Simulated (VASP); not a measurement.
# SrO (P2_1) in VASP: notebook

Runs on SrO. Level: LDA. Tasks: single point.

Program: VASP 6.6.1. These are calculated values, not measurements. Logs are shortened: lines on timing, memory, paths and dates and some standing lists are left out, and cuts for length are marked.

## Step 1: The cell of the first run

Symmetry: P2_1, No. 4, monoclinic system. Conventional cell: a = 4.248 Å, b = 5.156 Å, c = 4.276 Å, α = 90.00°, β = 119.35°, γ = 90.00°. Within 3.2 Å of Sr (site symmetry 1) lie 5 O at 2.45 to 2.58 Å. Within 3.2 Å of O (site symmetry 1) lie 5 Sr at 2.45 to 2.58 Å.

## Step 2: Single point, LDA (strain +0.0150 x Voigt [0, 0, 0, 0, 0, 1])

Input file INCAR:

```
SYSTEM = SrO
PREC = Accurate ; ENCUT = 520
EDIFF = 1E-6 ; ISMEAR = 0
SIGMA = 0.05 ; LREAL = .False.
LASPH = .True. ; NELM = 100
ALGO = Normal ; ISIF = 2
LWAVE = .False. ; LCHARG = .False.
NBANDS = 24
```

Input file KPOINTS:

```
Automatic mesh
0
Gamma
  9 9 6
  0 0 0
```

Input file POSCAR:

```
SrO
1.0
    4.2754662656      0.0320659970      0.0000000000
   -2.1099631648      3.6866294005      0.0000000000
    0.0000000000      0.0000000000      5.1555949900
Sr O
2 2
Direct
    0.3333333333      0.6666666667      0.9381277000
    0.6666666667      0.3333333333      0.4381277000
    0.3333333333      0.6666666667      0.4368723000
    0.6666666667      0.3333333333      0.9368723000
```

Potentials or basis: VASP PAW LDA potentials, release 64 (Sr_sv, O).

Run with:

```console
$ cat potpaw_LDA.64/Sr_sv/POTCAR potpaw_LDA.64/O/POTCAR > POTCAR
$ mpirun -np 1 vasp_std > vasp.out
```

OUTCAR:

```text
SYSTEM = SrO
   PREC = Accurate
   ENCUT = 520
   EDIFF = 1E-6
   ISMEAR = 0
   LREAL = .False.
   LASPH = .True.
   NELM = 100
   ISIF = 2

 ion  position               nearest neighbor table
   1  0.333  0.667  0.938-   4 2.45   4 2.47   4 2.48   3 2.57   3 2.58   2 3.56   2 3.56   2 3.57
                             2 3.57   2 3.58   2 3.58
   2  0.667  0.333  0.438-   3 2.45   3 2.47   3 2.48   4 2.57   4 2.58   1 3.56   1 3.56   1 3.57
                             1 3.57   1 3.58   1 3.58
   3  0.333  0.667  0.437-   2 2.45   2 2.47   2 2.48   1 2.57   1 2.58
   4  0.667  0.333  0.937-   1 2.45   1 2.47   1 2.48   2 2.57   2 2.58

  Warning from LATTYP: Monoclinic adjustment (A1->A3, A2->A1, A3->A2)!
  LATTYP: Found a simple monoclinic cell.
 ALAT       =     4.2477265559
 B/A-ratio  =     1.2137304325
 C/A-ratio  =     1.0065587921
 COS(beta)  =    -0.4902045493

  Lattice vectors:

 A1 = (  -2.1099631648,   3.6866294005,   0.0000000000)
 A2 = (   0.0000000000,   0.0000000000,   5.1555949900)
 A3 = (   4.2754662656,   0.0320659970,   0.0000000000)

Analysis of symmetry for initial positions (statically):
=====================================================================
 Subroutine PRICEL returns:
 Original cell was already a primitive cell.

 Routine SETGRP: Setting up the symmetry group for a
 simple monoclinic supercell.

 Subroutine GETGRP returns: Found  2 space group operations
 (whereof  1 operations were pure point group operations)
 out of a pool of  4 trial point group operations.

The static configuration has the point symmetry C_1 .
 The point group associated with its full space group is C_2 .

Analysis of symmetry for dynamics (positions and initial velocities):
=====================================================================
 Subroutine PRICEL returns:
 Original cell was already a primitive cell.

 Routine SETGRP: Setting up the symmetry group for a
 simple monoclinic supercell.

 Subroutine GETGRP returns: Found  2 space group operations
 (whereof  1 operations were pure point group operations)
 out of a pool of  4 trial point group operations.

The dynamic configuration has the point symmetry C_1 .
 The point group associated with its full space group is C_2 .

 Subroutine INISYM returns: Found  2 space group operations
 (whereof  1 operations are pure point group operations),
 and found     1 'primitive' translations

----------------------------------------------------------------------------------------

                                     Primitive cell

  volume of cell :      81.6116

  direct lattice vectors                    reciprocal lattice vectors
     4.275466266  0.032065997  0.000000000     0.232892934  0.133291269  0.000000000
    -2.109963165  3.686629401  0.000000000    -0.002025683  0.270091125  0.000000000
     0.000000000  0.000000000  5.155594990     0.000000000  0.000000000  0.193964034

  length of vectors
     4.275586511  4.247726556  5.155594990     0.268338743  0.270098721  0.193964034

  position of ions in fractional coordinates (direct lattice)
     0.333333333  0.666666667  0.938127700
     0.666666667  0.333333333  0.438127700
     0.333333333  0.666666667  0.436872300
     0.666666667  0.333333333  0.936872300

  ion indices of the primitive-cell ions
   primitive index   ion index
                 1           1
                 2           2
                 3           3
                 4           4

----------------------------------------------------------------------------------------

 KPOINTS: Automatic mesh

Automatic generation of k-mesh.
 Grid dimensions read from file:
 generate k-points for:    9    9    6

 Generating k-lattice:

  Cartesian coordinates                     Fractional coordinates (reciprocal lattice)
     0.025876993  0.014810141  0.000000000     0.111111111 -0.000000000  0.000000000
    -0.000225076  0.030010125  0.000000000     0.000000000  0.111111111  0.000000000
     0.000000000  0.000000000  0.032327339     0.000000000  0.000000000  0.166666667

  Length of vectors
     0.029815416  0.030010969  0.032327339

  Shift w.r.t. Gamma in fractional coordinates (k-lattice)
     0.000000000  0.000000000  0.000000000

 Subroutine IBZKPT returns following result:
 ===========================================

 Found    164 irreducible k-points:

 Following reciprocal coordinates:
            Coordinates               Weight
  0.000000  0.000000  0.000000      1.000000
  0.111111  0.000000  0.000000      2.000000
  0.222222  0.000000  0.000000      2.000000
  0.333333  0.000000  0.000000      2.000000
  0.444444  0.000000  0.000000      2.000000
  0.000000  0.111111  0.000000      2.000000
[... 16 lines left out ...]
 -0.111111  0.222222  0.000000      2.000000
  0.000000  0.333333  0.000000      2.000000
 [... further k-points ...]
   k-points           NKPTS =    164   k-points in BZ     NKDIM =    164   number of bands    NBANDS=     24
   number of dos      NEDOS =    301   number of ions     NIONS =      4
   total plane-waves  NPLWV =  40960
   dimension x,y,z NGX =    32 NGY =   32 NGZ =   40
   dimension x,y,z NGXF=    64 NGYF=   64 NGZF=   80
   ions per type =               2   2
   NGX,Y,Z   is equivalent  to a cutoff of  12.44, 12.52, 12.90 a.u.
   NGXF,Y,Z  is equivalent  to a cutoff of  24.88, 25.05, 25.80 a.u.
 SYSTEM =  SrO
   PREC   = accura    normal or accurate (medium, high low for compatibility)
   ISTART =      0    job   : 0-new  1-cont  2-samecut
   ICHARG =      2    charge: 1-file 2-atom 10-const
   ISPIN  =      1    spin polarized calculation?
   LNONCOLLINEAR =      F non collinear calculations
   LSORBIT =      F    spin-orbit coupling
   LASPH  =      T    aspherical Exc in radial PAW
   ENCUT  =  520.0 eV  38.22 Ry    6.18 a.u.   7.95  7.90  9.59*2*pi/ulx,y,z
   NELM   =    100;   NELMIN=  2; NELMDL= -5     # of ELM steps
   EDIFF  = 0.1E-05   stopping-criterion for ELM
   LREAL  =      F    real-space projection
   EDIFFG = 0.1E-04   stopping-criterion for IOM
   NSW    =      0    number of steps for IOM
   IBRION =     -1    ionic relax: 0-MD 1-quasi-New 2-CG
   NFREE  =      0    steps in history (QN), initial steepest desc. (CG)
   ISIF   =      2    stress and relaxation
   ISYM   =      2    0-nonsym 1-usesym 2-fastsym
   POTIM  = 0.5000    time-step for ionic-motion
   TEBEG  =    0.0;   TEEND  =   0.0 temperature during run
   PSTRESS=    0.0 pullay stress
   NELECT =      32.0000    total number of electrons
   NUPDOWN=      -1.0000    fix difference up-down
   EMIN   =  10.00;   EMAX   =-10.00  energy-range for DOS
   EFERMI =   0.00;   METHOD = LEGACY
   ISMEAR =     0;   SIGMA  =   0.05  broadening in eV -4-tet -1-fermi 0-gaus
   EFERMI_NEDOS =   21; number of points for ismear=-14 and -15
   IALGO  =     38    algorithm
   IMIX   =      4    mixing-type and parameters
     AMIX     =   0.40;   BMIX     =  1.00
     AMIX_MAG =   1.60;   BMIX_MAG =  1.00
  volume/ion in A,a.u.               =      20.40       137.69
  Fermi-wavevector in a.u.,A,eV,Ry     =   1.198232  2.264330 19.534693  1.435759
  Thomas-Fermi vector in A             =   2.334126
   LORBIT       =      0    0 simple, 1 ext, 2 COOP (PROOUT), +10 PAW based schemes
   GGA     = CA    functional components
   LHFCALC =     F    Hartree Fock is set to
   AEXX    =    0.0000 exact exchange contribution
   IVDW    =     0    specifies the selected vdW correction
   LEPSILON=     F    determine dielectric tensor
   LRPA    =     F    only Hartree local field effects (RPA)
 non-spin polarized calculation
 Gauss-broadening in eV      SIGMA  =   0.05
  energy-cutoff  :      520.00
  volume of cell :       81.61
 maximum number of plane-waves:      2218
   NGX = 15   NGY = 15   NGZ = 19

 number of electron      32.0000008 magnetization

 Free energy of the ion-electron system (eV)
  ---------------------------------------------------
  ext. energy  EPLUGINS =         0.00000000
  ---------------------------------------------------
  free energy    TOTEN  =       -26.34543728 eV

  energy without entropy =      -26.34543728  energy(sigma->0) =      -26.34543728

 E-fermi :   0.7448     XC(G=0):  -9.4578

 val. band max:        0.4191777975   @ k =   0.0000   0.0000   0.0000
 cond. band min:       2.8668267593   @ k =   0.0000   0.0000   0.0000
 fundamental gap:      2.4476489618
 Fermi energy:         0.7448209540

 k-point     1 :       0.0000    0.0000    0.0000
  band No.  band energies     occupation
      1     -31.7031      2.00000
      2     -31.5303      2.00000
      3     -14.3713      2.00000
      4     -14.2843      2.00000
      5     -14.2702      2.00000
      6     -13.9500      2.00000
[... 16 lines left out ...]
     23       8.9764      0.00000
     24       9.1523      0.00000

 k-point     2 :       0.1111    0.0000    0.0000
  band No.  band energies     occupation
      1     -31.6966      2.00000
      2     -31.5328      2.00000
      3     -14.6086      2.00000
      4     -14.5329      2.00000
      5     -14.3406      2.00000
      6     -13.9684      2.00000
[... 16 lines left out ...]
     23       8.6920      0.00000
     24       8.9238      0.00000

 k-point     3 :       0.2222    0.0000    0.0000
  band No.  band energies     occupation
      1     -31.6786      2.00000
      2     -31.5403      2.00000
      3     -14.9961      2.00000
      4     -14.9011      2.00000
      5     -14.2701      2.00000
      6     -14.0105      2.00000
[... 16 lines left out ...]
     23       8.7772      0.00000
     24       8.9512      0.00000

 k-point     4 :       0.3333    0.0000    0.0000
  band No.  band energies     occupation
      1     -31.6544      2.00000
      2     -31.5527      2.00000
      3     -15.2839      2.00000
      4     -15.1863      2.00000
      5     -14.1688      2.00000
      6     -14.0546      2.00000
[... 16 lines left out ...]
     23       8.5971      0.00000
     24       9.0827      0.00000

 k-point     5 :       0.4444    0.0000    0.0000
  band No.  band energies     occupation
      1     -31.6336      2.00000
      2     -31.5658      2.00000
      3     -15.4360      2.00000
      4     -15.3382      2.00000
      5     -14.0818      2.00000
      6     -14.0754      2.00000
[... 16 lines left out ...]
     23       8.9510      0.00000
     24       9.0218      0.00000

 k-point     6 :       0.0000    0.1111    0.0000
  band No.  band energies     occupation
      1     -31.6964      2.00000
      2     -31.5328      2.00000
      3     -14.6110      2.00000
      4     -14.5360      2.00000
      5     -14.3401      2.00000
      6     -13.9658      2.00000
[... 16 lines left out ...]
     23       8.7013      0.00000
     24       8.8851      0.00000
[... 379 lines left out ...]
 k-point    21 :      -0.3333    0.2222    0.0000
  band No.  band energies     occupation
      1     -31.6613      2.00000
      2     -31.5483      2.00000
      3     -15.1991      2.00000
      4     -15.1124      2.00000
      5     -14.1999      2.00000
      6     -14.0629      2.00000
[... 16 lines left out ...]
     23       8.7439      0.00000
     24       9.2258      0.00000

 k-point    22 :      -0.2222    0.2222    0.0000
  band No.  band energies     occupation
      1     -31.6773      2.00000
      2     -31.5404      2.00000
      3     -15.0081      2.00000
      4     -14.9105      2.00000
      5     -14.2659      2.00000
      6     -14.0124      2.00000
[... 16 lines left out ...]
     23       8.6737      0.00000
     24       8.9986      0.00000

 k-point    23 :      -0.1111    0.2222    0.0000
  band No.  band energies     occupation
      1     -31.6833      2.00000
      2     -31.5379      2.00000
      3     -14.9057      2.00000
      4     -14.8206      2.00000
      5     -14.2898      2.00000
      6     -13.9950      2.00000
[... 16 lines left out ...]
     23       8.7229      0.00000
     24       8.8995      0.00000

 k-point    24 :       0.0000    0.3333    0.0000
  band No.  band energies     occupation
      1     -31.6529      2.00000
      2     -31.5530      2.00000
      3     -15.2920      2.00000
      4     -15.1930      2.00000
      5     -14.1637      2.00000
      6     -14.0570      2.00000
[... 16 lines left out ...]
     23       8.5992      0.00000
     24       9.1151      0.00000

 [... further k-points ...]

------------------------ aborting loop because EDIFF is reached ----------------------------------------

  FORCE on cell =-STRESS in cart. coord.  units (eV):
  Direction    XX          YY          ZZ          XY          YZ          ZX
  --------------------------------------------------------------------------------------
  -------------------------------------------------------------------------------------
  Total       -1.9265460     -1.9322748     -2.2036920     -0.2270880      0.0000000      0.0000000
  in kB      -37.8214347    -37.9339021    -43.2622903     -4.4581309      0.0000000      0.0000000
  external PRESSURE =     -39.6725424 kB  Pullay stress =       0.0000000 kB

 VOLUME and BASIS-vectors are now :
 -----------------------------------------------------------------------------
  energy-cutoff  :      520.00
  volume of cell :       81.61
      direct lattice vectors                 reciprocal lattice vectors
     4.275466266  0.032065997  0.000000000     0.232892934  0.133291269  0.000000000
    -2.109963165  3.686629401  0.000000000    -0.002025683  0.270091125  0.000000000
     0.000000000  0.000000000  5.155594990     0.000000000  0.000000000  0.193964034

 POSITION                                       TOTAL-FORCE (eV/Angst)
 -----------------------------------------------------------------------------------
      0.01851      2.46844      4.83661        -0.078747      0.001962     -0.011526
      2.14699      1.25025      2.25881         0.078747     -0.001962     -0.011526
      0.01851      2.46844      2.25234        -0.048842      0.001823      0.011526
      2.14699      1.25025      4.83013         0.048842     -0.001823      0.011526
 -----------------------------------------------------------------------------------
    total drift:                               -0.000000     -0.000000      0.000378

  FREE ENERGIE OF THE ION-ELECTRON SYSTEM (eV)
  ---------------------------------------------------
  free  energy   TOTEN  =       -26.3454372769 eV

  energy  without entropy=      -26.3454372769  energy(sigma->0) =      -26.34543728
```

Wall time 1.8 min (1 thread of Intel Xeon 6975P-C (Granite Rapids), shared host); peak memory 0.36 GiB.

What came out:

* Free energy: -26.3454 eV
* Pressure: -4.0 GPa
* Largest force: 0.080 eV/Å
* Band gap on the k mesh: 2.45 eV

Forces in eV/Å, atoms in the order of the input:
```
Sr  -0.079  0.002 -0.012
Sr   0.079 -0.002 -0.012
O   -0.049  0.002  0.012
O    0.049 -0.002  0.012
```

Levels at points of the mesh, in eV from the valence-band top:
```csv
k point,band 14,band 15,band 16,band 17,band 18,band 19
"(0.00, 0.00, 0.00)",-0.88,-0.33,0.00,2.45,5.98,6.01
"(0.00, 0.00, 0.50)",-1.12,-1.09,-1.09,4.16,4.16,7.73
```

Caveat: the cell differs from its parent crystal (strain +0.0150 x Voigt [0, 0, 0, 0, 0, 1]); the cell stands under tension.

## Step 3: Single point, LDA (strain -0.0100 x Voigt [0, 0, 0, 0, 0, 1])

Input file INCAR:

```
SYSTEM = SrO
PREC = Accurate
ENCUT = 520
EDIFF = 1E-6
ISMEAR = 0
SIGMA = 0.05
LREAL = .FALSE.
LASPH = .TRUE.
NELM = 80
ALGO = Normal
ISIF = 2
LWAVE = .FALSE.
LCHARG = .FALSE.
GGA = CA
NBANDS = 24
```

Input file KPOINTS:

```
Automatic mesh
0
G
  9 9 6
  0 0 0
```

Edit POSCAR of step 2 so:

```diff
@@ -2,4 +2,4 @@
 1.0
-    4.2754662656      0.0320659970      0.0000000000
-   -2.1099631648      3.6866294005      0.0000000000
+    4.2754662656     -0.0213773313      0.0000000000
+   -2.1562464448      3.7133510647      0.0000000000
     0.0000000000      0.0000000000      5.1555949900
```

Potentials or basis: VASP PAW LDA potentials, release 64 (Sr_sv, O).

Run with:

```console
$ cat potpaw_LDA.64/Sr_sv/POTCAR potpaw_LDA.64/O/POTCAR > POTCAR
$ mpirun -np 1 vasp_std > vasp.out
```

Run time: 1.7 min. Hardware: 1 thread of Intel Xeon 6975P-C (Granite Rapids), shared host; peak memory 0.37 GiB.

Results (log left out):

```yaml
Free_energy: -26.3463 eV
Pressure: -4.0 GPa
Largest_force: 0.054 eV/Å
Band_gap_on_the_k_mesh: 2.45 eV
```

Forces on the atoms (eV/Å):
```
Sr   0.052  0.001 -0.012
Sr  -0.052 -0.001 -0.012
O    0.033  0.001  0.012
O   -0.033 -0.001  0.012
```

Stress tensor (GPa, compression positive):
```
-3.79  0.30  0.00
 0.30 -3.80  0.00
 0.00  0.00 -4.33
```

Levels at points of the mesh, in eV from the valence-band top:
| k point | band 12 | band 13 | band 14 | band 15 | band 16 | band 17 | band 18 | band 19 | band 20 | band 21 |
| --- | --- | --- | --- | --- | --- | --- | --- | --- | --- | --- |
| (0.00, 0.00, 0.00) | -1.06 | -0.91 | -0.89 | -0.33 | 0.00 | 2.45 | 5.98 | 6.00 | 7.01 | 7.96 |
| (0.00, 0.00, 0.50) | -1.28 | -1.12 | -1.12 | -1.10 | -1.10 | 4.16 | 4.16 | 7.74 | 7.74 | 7.78 |

Caveat: the cell differs from its parent crystal (strain -0.0100 x Voigt [0, 0, 0, 0, 0, 1]); the cell stands under tension. A k mesh can miss the band edges.

[end of part 1 of 2]
